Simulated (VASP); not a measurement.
# CaO (Fm-3m) in VASP: notebook

CaO is run at these levels: LDA, r2SCAN, PBE; tasks: single point.

Everything below comes from runs of VASP 6.6.1. Logs are shortened: lines on timing, memory, paths and dates and some standing lists are left out, and cuts for length are marked.

### 1 The cell of the first run

Symmetry: Fm-3m, No. 225, cubic system. Conventional cell: a = 4.795 Å, b = 4.795 Å, c = 4.795 Å, α = 90.00°, β = 90.00°, γ = 90.00°. Ca (site symmetry m-3m) has 6 O at 2.40 Å within 3.2 Å. Within 3.2 Å of O (site symmetry m-3m) lie 6 Ca at 2.40 Å.

### 2 Single point, LDA

File INCAR:

```
PREC = Accurate
ENCUT = 600
EDIFF = 1E-6
ISMEAR = 0
SIGMA = 0.01
LREAL = F
LASPH = T
NELM = 120
ALGO = Normal
ISIF = 2
LWAVE = F
LCHARG = F
GGA = CA
NBANDS = 15
GGA_COMPAT = F
```

File KPOINTS:

```
regular mesh
0
Gamma
  4 4 4
```

File POSCAR:

```
CaO
1.0
    0.0000000000      2.3975501188      2.3975501188
    2.3975501188      0.0000000000      2.3975501188
    2.3975501188      2.3975501188      0.0000000000
Ca O
1 1
Direct
    0.0000000000      0.0000000000      0.0000000000
    0.5000000000      0.5000000000      0.5000000000
```

Potentials or basis: VASP PAW LDA potentials, release 64 (Ca_sv, O).

The run is started by

```bash
$ cat potpaw_LDA.64/Ca_sv/POTCAR potpaw_LDA.64/O/POTCAR > POTCAR
$ mpirun -np 1 vasp_std > vasp.out
```

OUTCAR:

```text
PREC = Accurate
   ENCUT = 600
   EDIFF = 1E-6
   ISMEAR = 0
   LREAL = F
   LASPH = T
   NELM = 120
   ISIF = 2
   GGA = CA

 ion  position               nearest neighbor table
   1  0.000  0.000  0.000-   2 2.40   2 2.40   2 2.40   2 2.40   2 2.40   2 2.40
   2  0.500  0.500  0.500-   1 2.40   1 2.40   1 2.40   1 2.40   1 2.40   1 2.40

  LATTYP: Found a face centered cubic cell.
 ALAT       =     4.7951002376

  Lattice vectors:

 A1 = (   0.0000000000,   2.3975501188,   2.3975501188)
 A2 = (   2.3975501188,   0.0000000000,   2.3975501188)
 A3 = (   2.3975501188,   2.3975501188,   0.0000000000)

Analysis of symmetry for initial positions (statically):
=====================================================================
 Subroutine PRICEL returns:
 Original cell was already a primitive cell.

 Routine SETGRP: Setting up the symmetry group for a
 face centered cubic supercell.

 Subroutine GETGRP returns: Found 48 space group operations
 (whereof 48 operations were pure point group operations)
 out of a pool of 48 trial point group operations.

The static configuration has the point symmetry O_h .

Analysis of symmetry for dynamics (positions and initial velocities):
=====================================================================
 Subroutine PRICEL returns:
 Original cell was already a primitive cell.

 Routine SETGRP: Setting up the symmetry group for a
 face centered cubic supercell.

 Subroutine GETGRP returns: Found 48 space group operations
 (whereof 48 operations were pure point group operations)
 out of a pool of 48 trial point group operations.

The dynamic configuration has the point symmetry O_h .

 Subroutine INISYM returns: Found 48 space group operations
 (whereof 48 operations are pure point group operations),
 and found     1 'primitive' translations

----------------------------------------------------------------------------------------

                                     Primitive cell

  volume of cell :      27.5634

  direct lattice vectors                    reciprocal lattice vectors
     0.000000000  2.397550119  2.397550119    -0.208546214  0.208546214  0.208546214
     2.397550119  0.000000000  2.397550119     0.208546214 -0.208546214  0.208546214
     2.397550119  2.397550119  0.000000000     0.208546214  0.208546214 -0.208546214

  length of vectors
     3.390647894  3.390647894  3.390647894     0.361212638  0.361212638  0.361212638

  position of ions in fractional coordinates (direct lattice)
     0.000000000  0.000000000  0.000000000
     0.500000000  0.500000000  0.500000000

  ion indices of the primitive-cell ions
   primitive index   ion index
                 1           1
                 2           2

----------------------------------------------------------------------------------------

 KPOINTS: regular mesh

Automatic generation of k-mesh.
 Grid dimensions read from file:
 generate k-points for:    4    4    4

 Generating k-lattice:

  Cartesian coordinates                     Fractional coordinates (reciprocal lattice)
    -0.052136553  0.052136553  0.052136553     0.250000000  0.000000000  0.000000000
     0.052136553 -0.052136553  0.052136553     0.000000000  0.250000000  0.000000000
     0.052136553  0.052136553 -0.052136553     0.000000000  0.000000000  0.250000000

  Length of vectors
     0.090303160  0.090303160  0.090303160

  Shift w.r.t. Gamma in fractional coordinates (k-lattice)
     0.000000000  0.000000000  0.000000000

 Subroutine IBZKPT returns following result:
 ===========================================

 Found      8 irreducible k-points:

 Following reciprocal coordinates:
            Coordinates               Weight
  0.000000  0.000000  0.000000      1.000000
  0.250000  0.000000  0.000000      8.000000
  0.500000  0.000000  0.000000      4.000000
  0.250000  0.250000  0.000000      6.000000
  0.500000  0.250000  0.000000     24.000000
 -0.250000  0.250000  0.000000     12.000000
  0.500000  0.500000  0.000000      3.000000
 -0.250000  0.500000  0.250000      6.000000
   k-points           NKPTS =      8   k-points in BZ     NKDIM =      8   number of bands    NBANDS=     15
   number of dos      NEDOS =    301   number of ions     NIONS =      2
   total plane-waves  NPLWV =  21952
   dimension x,y,z NGX =    28 NGY =   28 NGZ =   28
   dimension x,y,z NGXF=    56 NGYF=   56 NGZF=   56
   ions per type =               1   1
   NGX,Y,Z   is equivalent  to a cutoff of  13.73, 13.73, 13.73 a.u.
   NGXF,Y,Z  is equivalent  to a cutoff of  27.46, 27.46, 27.46 a.u.
 SYSTEM =  unknown system
   PREC   = accura    normal or accurate (medium, high low for compatibility)
   ISTART =      0    job   : 0-new  1-cont  2-samecut
   ICHARG =      2    charge: 1-file 2-atom 10-const
   ISPIN  =      1    spin polarized calculation?
   LNONCOLLINEAR =      F non collinear calculations
   LSORBIT =      F    spin-orbit coupling
   LASPH  =      T    aspherical Exc in radial PAW
   ENCUT  =  600.0 eV  44.10 Ry    6.64 a.u.   6.77  6.77  6.77*2*pi/ulx,y,z
   NELM   =    120;   NELMIN=  2; NELMDL= -5     # of ELM steps
   EDIFF  = 0.1E-05   stopping-criterion for ELM
   LREAL  =      F    real-space projection
   EDIFFG = 0.1E-04   stopping-criterion for IOM
   NSW    =      0    number of steps for IOM
   IBRION =     -1    ionic relax: 0-MD 1-quasi-New 2-CG
   NFREE  =      0    steps in history (QN), initial steepest desc. (CG)
   ISIF   =      2    stress and relaxation
   ISYM   =      2    0-nonsym 1-usesym 2-fastsym
   POTIM  = 0.5000    time-step for ionic-motion
   TEBEG  =    0.0;   TEEND  =   0.0 temperature during run
   PSTRESS=    0.0 pullay stress
   NELECT =      16.0000    total number of electrons
   NUPDOWN=      -1.0000    fix difference up-down
   EMIN   =  10.00;   EMAX   =-10.00  energy-range for DOS
   EFERMI =   0.00;   METHOD = LEGACY
   ISMEAR =     0;   SIGMA  =   0.01  broadening in eV -4-tet -1-fermi 0-gaus
   EFERMI_NEDOS =   21; number of points for ismear=-14 and -15
   IALGO  =     38    algorithm
   IMIX   =      4    mixing-type and parameters
     AMIX     =   0.40;   BMIX     =  1.00
     AMIX_MAG =   1.60;   BMIX_MAG =  1.00
  volume/ion in A,a.u.               =      13.78        93.00
  Fermi-wavevector in a.u.,A,eV,Ry     =   1.365643  2.580691 25.374598  1.864980
  Thomas-Fermi vector in A             =   2.491853
   LORBIT       =      0    0 simple, 1 ext, 2 COOP (PROOUT), +10 PAW based schemes
   GGA     = CA    functional components
   LHFCALC =     F    Hartree Fock is set to
   AEXX    =    0.0000 exact exchange contribution
   IVDW    =     0    specifies the selected vdW correction
   LEPSILON=     F    determine dielectric tensor
   LRPA    =     F    only Hartree local field effects (RPA)
 non-spin polarized calculation
 Gauss-broadening in eV      SIGMA  =   0.01
  energy-cutoff  :      600.00
  volume of cell :       27.56
 maximum number of plane-waves:       941
   NGX = 13   NGY = 13   NGZ = 13

 number of electron      15.9999997 magnetization

 Free energy of the ion-electron system (eV)
  ---------------------------------------------------
  ext. energy  EPLUGINS =         0.00000000
  ---------------------------------------------------
  free energy    TOTEN  =       -14.19706250 eV

  energy without entropy =      -14.19706250  energy(sigma->0) =      -14.19706250

 E-fermi :   2.2353     XC(G=0): -11.0632

 val. band max:        2.0611558286   @ k =   0.0000   0.0000   0.0000
 cond. band min:       5.5094369342   @ k =   0.5000   0.5000   0.0000
 fundamental gap:      3.4482811056
 Fermi energy:         2.2352624003

 k-point     1 :       0.0000    0.0000    0.0000
  band No.  band energies     occupation
      1     -34.9805      2.00000
      2     -16.0226      2.00000
      3     -16.0226      2.00000
      4     -16.0226      2.00000
      5     -13.1609      2.00000
      6       2.0612      2.00000
      7       2.0612      2.00000
      8       2.0612      2.00000
      9       6.6762      0.00000
     10       8.1787      0.00000
     11       8.1787      0.00000
     12       8.1787      0.00000
     13       9.7518      0.00000
     14       9.7518      0.00000
     15      16.9096      0.00000

 k-point     2 :       0.2500    0.0000    0.0000
  band No.  band energies     occupation
      1     -34.9232      2.00000
      2     -16.7066      2.00000
      3     -16.0518      2.00000
      4     -16.0518      2.00000
      5     -12.4367      2.00000
      6       0.4723      2.00000
      7       1.3731      2.00000
      8       1.3731      2.00000
      9       8.2014      0.00000
     10       8.8307      0.00000
     11       9.1711      0.00000
     12       9.1711      0.00000
     13      11.0448      0.00000
     14      11.0448      0.00000
     15      17.9463      0.00000

 k-point     3 :       0.5000    0.0000    0.0000
  band No.  band energies     occupation
      1     -34.8651      2.00000
      2     -17.2191      2.00000
      3     -16.0805      2.00000
      4     -16.0805      2.00000
      5     -11.8756      2.00000
      6      -0.6688      2.00000
      7       0.8141      2.00000
      8       0.8141      2.00000
      9       9.0447      0.00000
     10      10.3979      0.00000
     11      10.3979      0.00000
     12      10.4219      0.00000
     13      12.5433      0.00000
     14      12.5433      0.00000
     15      16.2239      0.00000
[... 55 lines left out ...]
 k-point     7 :       0.5000    0.5000    0.0000
  band No.  band energies     occupation
      1     -34.8310      2.00000
      2     -16.6790      2.00000
      3     -16.2704      2.00000
      4     -16.2704      2.00000
      5     -12.9089      2.00000
      6       0.7515      2.00000
      7       1.6862      2.00000
      8       1.6862      2.00000
      9       5.5094      0.00000
     10      10.1221      0.00000
     11      10.9694      0.00000
     12      11.6381      0.00000
     13      11.6381      0.00000
     14      13.1669      0.00000
     15      15.3427      0.00000

 k-point     8 :      -0.2500    0.5000    0.2500
  band No.  band energies     occupation
      1     -34.8298      2.00000
      2     -16.4846      2.00000
      3     -16.4775      2.00000
      4     -16.4775      2.00000
      5     -12.4869      2.00000
      6       0.7320      2.00000
      7       0.9841      2.00000
      8       0.9841      2.00000
      9       8.2699      0.00000
     10       8.2699      0.00000
     11      10.4764      0.00000
     12      11.6442      0.00000
     13      12.0827      0.00000
     14      15.7404      0.00000
     15      16.1550      0.00000

------------------------ aborting loop because EDIFF is reached ----------------------------------------

  FORCE on cell =-STRESS in cart. coord.  units (eV):
  Direction    XX          YY          ZZ          XY          YZ          ZX
  --------------------------------------------------------------------------------------
  -------------------------------------------------------------------------------------
  Total       -0.9557339     -0.9557339     -0.9557339     -0.0000000      0.0000000      0.0000000
  in kB      -55.5538913    -55.5538913    -55.5538913     -0.0000000      0.0000000      0.0000000
  external PRESSURE =     -55.5538913 kB  Pullay stress =       0.0000000 kB

 VOLUME and BASIS-vectors are now :
 -----------------------------------------------------------------------------
  energy-cutoff  :      600.00
  volume of cell :       27.56
      direct lattice vectors                 reciprocal lattice vectors
     0.000000000  2.397550119  2.397550119    -0.208546214  0.208546214  0.208546214
     2.397550119  0.000000000  2.397550119     0.208546214 -0.208546214  0.208546214
     2.397550119  2.397550119  0.000000000     0.208546214  0.208546214 -0.208546214

 POSITION                                       TOTAL-FORCE (eV/Angst)
 -----------------------------------------------------------------------------------
      0.00000      0.00000      0.00000         0.000000     -0.000000     -0.000000
      2.39755      2.39755      2.39755        -0.000000      0.000000      0.000000
 -----------------------------------------------------------------------------------
    total drift:                                0.000000      0.000000      0.000000

  FREE ENERGIE OF THE ION-ELECTRON SYSTEM (eV)
  ---------------------------------------------------
  free  energy   TOTEN  =       -14.1970625005 eV

  energy  without entropy=      -14.1970625005  energy(sigma->0) =      -14.19706250
```

Wall time 2.4 s (1 thread of Intel Xeon 6975P-C (Granite Rapids), shared host); peak memory 0.14 GiB.

Results:

- Free energy: -14.1971 eV
- Pressure: -5.6 GPa
- Band gap on the k mesh: 3.45 eV (least direct gap 3.82 eV)

Levels at points of the mesh, in eV from the valence-band top:
```tsv
k point	band 6	band 7	band 8	band 9	band 10	band 11
(0.00, 0.00, 0.00)	0.00	0.00	0.00	4.62	6.12	6.12
(0.50, 0.00, 0.00)	-2.73	-1.25	-1.25	6.98	8.34	8.34
(0.50, 0.50, 0.00)	-1.31	-0.38	-0.38	3.45	8.06	8.91
```

Caveat: the k points lie up to 0.57 Å⁻¹ apart.

(Part 1 of 2 ends here.)
